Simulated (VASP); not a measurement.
# Si2W (I4/mmm) in VASP: further runs, part 2 of 2

VASP 6.6.1. Earlier steps stand in the parts before.

### 3 Single point, PBE

File INCAR:

```
PREC = Accurate ; ENCUT = 520
EDIFF = 1E-6 ; ISMEAR = 0
SIGMA = 0.1 ; LREAL = False
LASPH = True ; NELM = 80
ALGO = Normal ; ISIF = 2
LWAVE = False ; LCHARG = False
GGA = PE ; ISYM = 0
NBANDS = 18
```

File KPOINTS:

```
Automatic mesh
0
Gamma
  11 11 9
```

File POSCAR:

```
Si2W
1.0
    3.2290359774      0.0000000000      0.0000000000
    0.0000000000      3.2290359774      0.0000000000
    1.6145179887     -1.6145179887      3.9336866588
Si W
2 1
Direct
    0.6654325922      0.3345674078      0.6691348157
    0.3345674078      0.6654325922      0.3308651843
    0.0000000000      0.0000000000      0.0000000000
```

Potentials or basis: VASP PAW PBE potentials, release 64 (Si, W_sv).

The run is started by

```console
$ cat potpaw_PBE.64/Si/POTCAR potpaw_PBE.64/W_sv/POTCAR > POTCAR
$ mpirun -np 1 vasp_std > vasp.out
```

OUTCAR:

```text
PREC = Accurate
   ENCUT = 520
   EDIFF = 1E-6
   ISMEAR = 0
   LREAL = False
   LASPH = True
   NELM = 80
   ISIF = 2
   GGA = PE
   ISYM = 0

 ion  position               nearest neighbor table
   1  0.665  0.335  0.669-   2 2.60   3 2.63   3 2.63   3 2.63   3 2.63   3 2.63   2 2.64   2 2.64
                             2 2.64   2 2.64
   2  0.335  0.665  0.331-   1 2.60   3 2.63   3 2.63   3 2.63   3 2.63   3 2.63   1 2.64   1 2.64
                             1 2.64   1 2.64
   3  0.000  0.000  0.000-   1 2.63   2 2.63   1 2.63   2 2.63   1 2.63   2 2.63   2 2.63   1 2.63
                             2 2.63   1 2.63

IMPORTANT INFORMATION: All symmetrisations will be switched off!
NOSYMM: (Re-)initialisation of all symmetry stuff for point group C_1.

----------------------------------------------------------------------------------------

                                     Primitive cell

  volume of cell :      41.0153

  direct lattice vectors                    reciprocal lattice vectors
     3.229035977  0.000000000  0.000000000     0.309689953  0.000000000 -0.127107226
     0.000000000  3.229035977  0.000000000     0.000000000  0.309689953  0.127107226
     1.614517989 -1.614517989  3.933686659     0.000000000  0.000000000  0.254214452

  length of vectors
[... 158 lines left out ...]
 fundamental gap:      0.0512332802
 Fermi energy:        11.7531316553

 k-point     1 :       0.0000    0.0000    0.0000
  band No.  band energies     occupation
      1     -62.1293      2.00000
      2     -26.3745      2.00000
      3     -26.3638      2.00000
      4     -26.3635      2.00000
      5      -2.2029      2.00000
      6       4.9971      2.00000
[... 481 lines left out ...]
      5       1.9307      2.00000
      6       2.4805      2.00000
[... 10 lines left out ...]
     17      19.0353      0.00000
     18      20.5675      0.00000

 [... further k-points ...]

------------------------ aborting loop because EDIFF is reached ----------------------------------------

  FORCE on cell =-STRESS in cart. coord.  units (eV):
  Direction    XX          YY          ZZ          XY          YZ          ZX
  --------------------------------------------------------------------------------------
  -------------------------------------------------------------------------------------
  Total        0.0111596      0.0111566      0.0239823      0.0001029      0.0027997     -0.0027992
  in kB        0.4359255      0.4358078      0.9368181      0.0040186      0.1093632     -0.1093432
  external PRESSURE =       0.6028504 kB  Pullay stress =       0.0000000 kB

 VOLUME and BASIS-vectors are now :
 -----------------------------------------------------------------------------
  energy-cutoff  :      520.00
  volume of cell :       41.02
      direct lattice vectors                 reciprocal lattice vectors
     3.229035977  0.000000000  0.000000000     0.309689953  0.000000000 -0.127107226
     0.000000000  3.229035977  0.000000000     0.000000000  0.309689953  0.127107226
     1.614517989 -1.614517989  3.933686659     0.000000000  0.000000000  0.254214452

 POSITION                                       TOTAL-FORCE (eV/Angst)
 -----------------------------------------------------------------------------------
      3.22904     -0.00000      2.63217         0.000465     -0.000465     -0.022623
      1.61452      1.61452      1.30152        -0.000465      0.000465      0.022623
      0.00000      0.00000      0.00000        -0.000000      0.000000     -0.000000
 -----------------------------------------------------------------------------------
    total drift:                               -0.000001      0.000000     -0.000000

  FREE ENERGIE OF THE ION-ELECTRON SYSTEM (eV)
  ---------------------------------------------------
  free  energy   TOTEN  =       -24.8143033026 eV

  energy  without entropy=      -24.8126395324  energy(sigma->0) =      -24.81347142
```

Wall time 5.3 min (1 thread of Intel Xeon 8259CL, shared host); peak memory 0.46 GiB.

Results:

```
Free energy            : -24.8143 eV
Pressure               : 0.1 GPa
Largest force          : 0.023 eV/Å
Band gap on the k mesh : zero (bands 11 and 12 overlap by 1.17 eV)
```

Forces on the atoms (eV/Å):
```
Si   0.000  0.000 -0.023
Si   0.000  0.000  0.023
W    0.000  0.000  0.000
```

Caveat: spin-orbit coupling is left out, which moves the levels of the heavy elements.

The gap in the log of VASP goes by the Fermi energy; the results here count the filled bands.